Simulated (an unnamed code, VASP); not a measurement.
# One calculation of TiC, two programs

File POSCAR:

```
TiC
1.0
    0.0000000000      2.1423600000      2.1640000000
    2.1856400000      0.0000000000      2.1640000000
    2.1856400000      2.1423600000      0.0000000000
Ti C
1 1
Direct
    0.0000000000      0.0000000000      0.0000000000
    0.5000000000      0.5000000000      0.5000000000
```

The input INCAR.step1:

```
PREC = Accurate
ENCUT = 520
ISMEAR = 0
SIGMA = 0.15
LREAL = F
LASPH = T
NELM = 80
NBANDS = 15
GGA = PE
ALGO = Normal
EDIFF = 1E-4
LWAVE = T
LCHARG = F
```

INCAR.step2

```
PREC = Accurate
ENCUT = 520
EDIFF = 1E-6
ISMEAR = 0
SIGMA = 0.15
LREAL = F
LASPH = T
NELM = 80
ALGO = Normal
ISIF = 2
LWAVE = F
LCHARG = F
METAGGA = R2SCAN
LMIXTAU = T
NBANDS = 15
ISTART = 1
```

Contents of KPOINTS:

```
Automatic mesh
0
Gamma
  18 18 18
```

Input for the unnamed code:

```yaml
crystal:
  lattice:
    - [0.0, 2.14236, 2.164]
    - [2.18564, 0.0, 2.164]
    - [2.18564, 2.14236, 0.0]
  atoms:
    - { symbol: Ti, position: [0.0, 0.0, 0.0] }
    - { symbol: C, position: [0.5, 0.5, 0.5] }
basis:
  ecutwfc: 500
kpoints:
  mp_grid: { grid: [18, 18, 18] }
hamiltonian:
  xc: r2scan
scf:
  occupations: { method: gaussian, width: 0.15 }
output:
  forces: true
  stress: true
  eigenvalues: true
```

Change from the starting cell: strain +0.0100 x Voigt [1, -1, 0, 0, 0, 0], atoms carried along.

Alike in both runs: task single point; functional r2SCAN; k mesh 18 × 18 × 18; occupations gaussian, width 0.15 eV; no spin polarisation.

```csv
,VASP,unnamed code
version,VASP 6.6.1,unnamed code
potentials or method,"VASP PAW PBE potentials, release 64 (Ti_sv, C)","scalar-relativistic, plane waves, PAW"
plane-wave cutoff (eV),520,500
valence electrons in the cell,16,16
```

```tsv
	VASP	unnamed code	unnamed code less VASP
gap on the k mesh at the Fermi level (eV)	none	none	-
pressure (GPa)	1.1	0.1	-0.95
traceless stress, the component that is largest in VASP (GPa)	4.14	4.09	-0.054
```

VASP's potentials were made for PBE, not for r2SCAN. A gap of «none» marks a metal or a gap that the smearing closes.

Time and hardware:

|  | unnamed code | VASP |
| --- | --- | --- |
| wall time | 51 s | not given |
| run on | 1 thread | 1 core |
| processor | Intel Xeon at 2.5 GHz (Skylake/Cascade Lake) | Intel Xeon 6975P-C (Granite Rapids) |
| launch command | `dft run input.yaml --threads 1 --pin off --max-ram 2560MiB --backend cpu --events-out ev --progress --plain --runs-dir out` | `mpirun -np 1 vasp_std > vasp.out` |

Each run was timed once on a host shared with other jobs, which can slow it. A time includes anything else that the run computed. The unnamed code was a development build.
